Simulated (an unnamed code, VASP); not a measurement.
**CuO in VASP and in the unnamed code**

The input POSCAR:

```
CuO
1.0
    2.3446497600     -1.7133998200      0.0000000000
    2.3446497600      1.7133998200      0.0000000000
   -0.8605499100      0.0000000000      5.0594394800
Cu O
2 2
Direct
    0.0032000000      0.4968000000      0.0000000000
    0.4968000000      0.0032000000      0.5000000000
    0.5714000000      0.4056000000      0.2537000000
    0.4056000000      0.5714000000      0.7537000000
```

File INCAR.step1:

```
SYSTEM = CuO
PREC = Accurate
ENCUT = 1480
ISMEAR = -1
SIGMA = 0.05
LREAL = .False.
LASPH = .True.
NELM = 120
NBANDS = 33
GGA = PE
ALGO = Normal
EDIFF = 1E-5
LWAVE = .True.
LCHARG = .False.
GGA_COMPAT = .False.
```

File INCAR.step2:

```
SYSTEM = CuO
PREC = Accurate
ENCUT = 1480
EDIFF = 1E-6
ISMEAR = -1
SIGMA = 0.05
LREAL = .False.
LASPH = .True.
NELM = 120
ALGO = Normal
ISIF = 2
LWAVE = .False.
LCHARG = .True.
METAGGA = R2SCAN
LMIXTAU = .True.
LELF = .True.
LVHAR = .True.
NBANDS = 33
ISTART = 1
GGA_COMPAT = .False.
```

Contents of KPOINTS:

```
Automatic mesh
0
Gamma
  6 6 3
  0 0 0
```

File input.yaml:

```yaml
crystal:
  lattice:
    - [2.34464976, -1.71339982, 0.0]
    - [2.34464976, 1.71339982, 0.0]
    - [-0.86054991, 0.0, 5.05943948]
  atoms:
    - { symbol: Cu, position: [0.0032, 0.4968, 0.0] }
    - { symbol: Cu, position: [0.4968, 0.0032, 0.5] }
    - { symbol: O, position: [0.5714, 0.4056, 0.2537] }
    - { symbol: O, position: [0.4056, 0.5714, 0.7537] }
hamiltonian:
  xc: r2scan
  pseudopotentials: { kind: paw }
kpoints:
  mp_grid: { grid: [6, 6, 3] }
  band_path:
    path:
      - [[0.0, 0.0, 0.0], [-0.5, -0.5, 0.0], [-0.5249461988, -0.5249461988, 0.3256423996], [-0.5, -0.5, 0.5], [-0.6336779992, -0.3663220008, 0.5]]
      - [[-0.3663220008, 0.3663220008, 0.5], [0.0, 0.0, 0.5], [-0.4750538012, -0.4750538012, 0.6743576004]]
      - [[-0.5, -0.5, 0.0], [-0.612631459, -0.387368541, 0.0]]
      - [[-0.387368541, 0.387368541, 0.0], [0.0, 0.0, 0.0], [-0.5, 0.0, 0.0]]
      - [[-0.5, 0.0, 0.5], [0.0, 0.0, 0.0]]
    npoints: 14
scf:
  occupations: { method: fermi_dirac, width: 0.05 }
  n_extra_bands: 10
output:
  forces: true
  stress: true
  eigenvalues: true
  fatbands: false
  write_density: true
  write_potential: true
  elf: true
  volumetric_format: npy
```

Alike in both runs: functional r2SCAN; k mesh 6 × 6 × 3; occupations fermi-dirac, width 0.05 eV; no spin polarisation.

```csv
,VASP,unnamed code
version,VASP 6.6.1,unnamed code
potentials or method,"VASP PAW PBE potentials, release 64 (Cu_sv_GW, O_h)",unnamed-code PAW
plane-wave cutoff (eV),1480,500
valence electrons in the cell,50,50
task,single point,band structure
```

VASP gave:

* gap on the k mesh at the Fermi level (eV): none
* pressure (GPa): -1.6
* traceless stress, the component that is largest in VASP (GPa): 1.52
* rms of the force components (eV/Å): 0.414

Estimate the unnamed code's values.

gap on the k mesh at the Fermi level (eV): none; pressure (GPa): -1.2; traceless stress, the component that is largest in VASP (GPa): 1.53; rms of the force components (eV/Å): 0.411.

VASP's potentials were made for PBE, not for r2SCAN. Atom by atom the forces differ by 0.003 eV/Å (rms over components). A gap of «none» marks a metal or a gap that the smearing closes.

The k mesh is coarse, so the values compare programs but aren't converged.

Time and hardware:

|  | VASP | unnamed code |
| --- | --- | --- |
| wall time | not given | 16 s |
| run on | 1 core | 2 threads |
| processor | Intel Xeon Platinum 8488C (Sapphire Rapids) | Arm Neoverse V1 |
| launch command | `mpirun -np 1 vasp_std > vasp.out` | `dft run input.yaml --threads 2 --pin off --max-ram 5632MiB --backend cpu --events-out ev --progress --plain --runs-dir out` |

Each run was timed once on a host shared with other jobs, which can slow it. A run may also have computed things that aren't shown. The unnamed code was a development build. These times show the scale of the cost.
